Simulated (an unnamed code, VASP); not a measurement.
**One calculation of MnS, two programs**

```
Mn S
1.0
     3.95358    0.00000    0.00000
    -1.97679    3.42390    0.00000
     0.00000    0.00000    6.34253
Mn S
2 2
Direct
  0.66667 0.33333 0.49884
  0.33333 0.66667 0.99884
  0.33333 0.66667 0.62615
  0.66667 0.33333 0.12615
```

Alike in both runs: task single point; functional PBE; k mesh 8 × 8 × 4; occupations fermi-dirac, width 0.05 eV; collinear spin.

```csv
,VASP,unnamed code
version,VASP 6.6.1,unnamed code
potentials or method,"VASP PAW PBE potentials, release 64 (Mn_pv, S)",unnamed-code PAW
plane-wave cutoff (eV),520,420
valence electrons in the cell,38,42
```

```tsv
	VASP	unnamed code	unnamed code less VASP
gap on the k mesh at the Fermi level (eV)	0.82	0.83	+0.001
least direct gap on the mesh (eV)	1.50	1.50	+0.005
pressure (GPa)	-0.5	-0.5	-0.05
traceless stress, the component that is largest in VASP (GPa)	-1.09	-1.09	-0.009
rms of the force components (eV/Å)	0.094	0.095	+0.0014
net moment per atom (μB)	0.00	0.00	0.000
size of the moment on the site where the two differ most (μB)	4.15	3.96	-0.193
```

Site moments also hang on the region over which each program counts them. Atom by atom the forces differ by 0.001 eV/Å (rms over components). VASP's potentials hold 38 valence electrons a cell and the unnamed code's 42, so a difference there can come from the potentials and not from the codes.

How long it took:

|  | VASP | unnamed code |
| --- | --- | --- |
| wall time | not given | 15 s |
| run on | 1 core | 2 threads |
| processor | Intel Xeon Platinum 8488C (Sapphire Rapids) | Arm Neoverse V1 |
| launch command | `mpirun -np 1 vasp_std > vasp.out` | `dft run input.yaml --threads 2 --pin off --max-ram 5632MiB --backend cpu --events-out ev --progress --plain --runs-dir out` |

Each run was timed once on a host shared with other jobs, which can slow it. A time includes anything else that the run computed. The unnamed code was a development build.
